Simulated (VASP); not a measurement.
AlPtAu, 3 atoms in the cell. The typed cell holds 3 atoms: a = 3.283 Å, b = 3.409 Å, c = 5.329 Å, α = 88.16°, β = 92.27°, γ = 116.37°. 

| Property | Result |
| --- | --- |
| Program | VASP 6.6.1 |
| Task | single point |
| Functional | PBE |
| Potentials or basis | VASP PAW PBE potentials, release 64 (Al, Au, Pt) |
| Cutoff | 500 eV |
| k mesh | 3 × 3 × 1 |
| Occupations | fermi-dirac, width 0.15 eV |
| Spin | non-collinear spin, zero start, spin-orbit coupling |
| Starting moments | [[0, 0, 0], [0, 0, 0], [0, 0, 0]] μB |
| Dipole correction | no |
| Further INCAR settings | ALGO = Normal; EDIFF = 1e-06; NBANDS = 37 |

Potentials or basis: VASP PAW PBE potentials, release 64 (Al, Au, Pt).

Command:

```console
$ cat potpaw_PBE.64/Al/POTCAR potpaw_PBE.64/Au/POTCAR potpaw_PBE.64/Pt/POTCAR > POTCAR
$ mpirun -np 1 vasp_ncl > vasp.out
```

Hardware: 1 thread of Intel Xeon 8259CL (shared host).

Estimate the wall time of this run.

Run time: 69 s on 1 thread of Intel Xeon 8259CL, on a shared host, peak memory 0.25 GiB. Counts: scf iterations 13, k points 9.
